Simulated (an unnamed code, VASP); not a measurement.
**Two plane-wave programs on NaCl**

```
Na Cl
1.0
     0.00000    2.84345    2.84345
     2.84345    0.00000    2.84345
     2.84345    2.84345    0.00000
Na Cl
1 1
Direct
  0.00000 0.00000 0.00000
  0.50000 0.50000 0.50000
```

Alike in both runs: task single point; functional LDA; k mesh 6 × 6 × 6; occupations gaussian, width 0.1 eV; no spin polarisation.

|  | VASP | unnamed code |
| --- | --- | --- |
| version | VASP 6.6.1 | unnamed code |
| potentials or method | VASP PAW LDA potentials, release 64 (Na_pv, Cl), cutoff 500 eV | scalar-relativistic, plane waves, PAW |
| valence electrons in the cell | 14 | 16 |

|  | VASP | unnamed code | unnamed code less VASP |
| --- | --- | --- | --- |
| gap on the k mesh at the Fermi level (eV) | 4.61 | 4.60 | -0.004 |
| least direct gap on the mesh (eV) | 4.61 | 4.60 | -0.004 |
| pressure (GPa) | -2.9 | -2.9 | +0.02 |

LDA's correlation is that of Perdew and Zunger in VASP and of Perdew and Wang (1992) in the unnamed code. VASP's potentials hold 14 valence electrons a cell and the unnamed code's 16, so a difference there can come from the potentials and not from the codes.

Run times:

|  | VASP | unnamed code |
| --- | --- | --- |
| wall time | not given | 0.27 s |
| run on | 1 core | 4 threads |
| processor | Intel Xeon Platinum 8488C (Sapphire Rapids) | Intel Xeon 6975P-C (Granite Rapids) |
| launch command | `mpirun -np 1 vasp_std > vasp.out` | `dft run input.yaml --threads 4 --pin off --max-ram 10240MiB --backend cpu --events-out ev --progress --plain --runs-dir out` |

Each run was timed once on a shared host, so it is rough. A time includes anything else that the run computed. The unnamed code was a development build.
